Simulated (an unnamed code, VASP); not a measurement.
## Two plane-wave programs on GeHSe2

The input INCAR:

```
SYSTEM = GeHSe2
ALGO = Normal
DIPOL = 0.5 0.5 0.325
EDIFF = 1E-6
ENCUT = 410
GGA = PE
GGA_COMPAT = .False.
IDIPOL = 3
ISIF = 2
ISMEAR = 0
ISPIN = 2
IVDW = 12
LASPH = .True.
LCHARG = .False.
LDIPOL = .True.
LORBIT = 11
LREAL = .False.
LWAVE = .False.
MAGMOM = 0 0 0 1
NBANDS = 26
NELM = 200
NELMDL = -8
PREC = Accurate
SIGMA = 0.1
```

Contents of KPOINTS:

```
k-points
0
Gamma
  9 9 1
  0 0 0
```

Contents of POSCAR:

```
GeHSe2
1.0
    3.4909736799      0.0000000000      0.0000000000
   -1.7454868399      3.0232718907      0.0000000000
    0.0000000000      0.0000000000     20.3695043831
Ge Se H
1 2 1
Direct
    0.0000000000      0.0000000000      0.2790815174
    0.3333333333      0.6666666667      0.3617910502
    0.3333333333      0.6666666667      0.1963719845
    1.2222222222     -0.2222222222      0.4634135522
```

Input for the unnamed code:

```yaml
crystal:
  lattice:
    - [3.4909736799, 0.0, 0.0]
    - [-1.7454868399, 3.0232718907, 0.0]
    - [0.0, 0.0, 20.3695043831]
  atoms:
    - { symbol: Ge, position: [0.0, 0.0, 0.2790815174] }
    - { symbol: Se, position: [0.3333333333, 0.6666666667, 0.3617910502] }
    - { symbol: Se, position: [0.3333333333, 0.6666666667, 0.1963719845] }
    - { symbol: H, position: [1.2222222222, -0.2222222222, 0.4634135522], spin: 1.0 }
basis:
  ecutwfc: 420
kpoints:
  mp_grid: { grid: [9, 9, 1] }
hamiltonian:
  xc: pbe
  pseudopotentials: { kind: paw, paw: { folder: soft_1 } }
  dispersion: d3bj
scf:
  occupations: { method: gaussian, width: 0.1 }
output:
  forces: true
  eigenvalues: true
  populations: true
magnetization:
  spin_polarized: true
efield:
  axis: 3
  dipole_correction: true
  ramp_width: 0.04
```

Alike in both runs: task single point; functional PBE; dispersion D3(BJ); k mesh 9 × 9 × 1; occupations gaussian, width 0.1 eV; collinear spin.

|  | VASP | unnamed code |
| --- | --- | --- |
| version | VASP 6.6.1 | unnamed code |
| potentials or method | VASP PAW PBE potentials, release 64 (Ge_d, Se, H), cutoff 410 eV | scalar-relativistic, plane waves, PAW |
| valence electrons in the cell | 27 | 47 |

```tsv
	VASP	unnamed code	unnamed code less VASP
gap on the k mesh at the Fermi level (eV)	none	none	-
rms of the force components (eV/Å)	0.940	0.937	-0.0028
net moment per atom (μB)	0.00	0.00	0.000
```

Atom by atom the forces differ by 0.006 eV/Å (rms over components). A gap of «none» marks a metal or a gap that the smearing closes. VASP's potentials hold 27 valence electrons a cell and the unnamed code's 47, so a difference there can come from the potentials and not from the codes. The unnamed code's warnings: seeded moment not kept.

Cost of the runs:

- unnamed code: 69 s of wall time on 1 thread of an Arm Neoverse V2, started by `dft run input.yaml --threads 1 --pin off --max-ram 3072MiB --backend cpu --events-out ev --progress --plain --runs-dir out`.

Each run was timed once on a host shared with other jobs, which can slow it. A run may also have computed things that aren't shown. The unnamed code was a development build. These times show the scale of the cost.
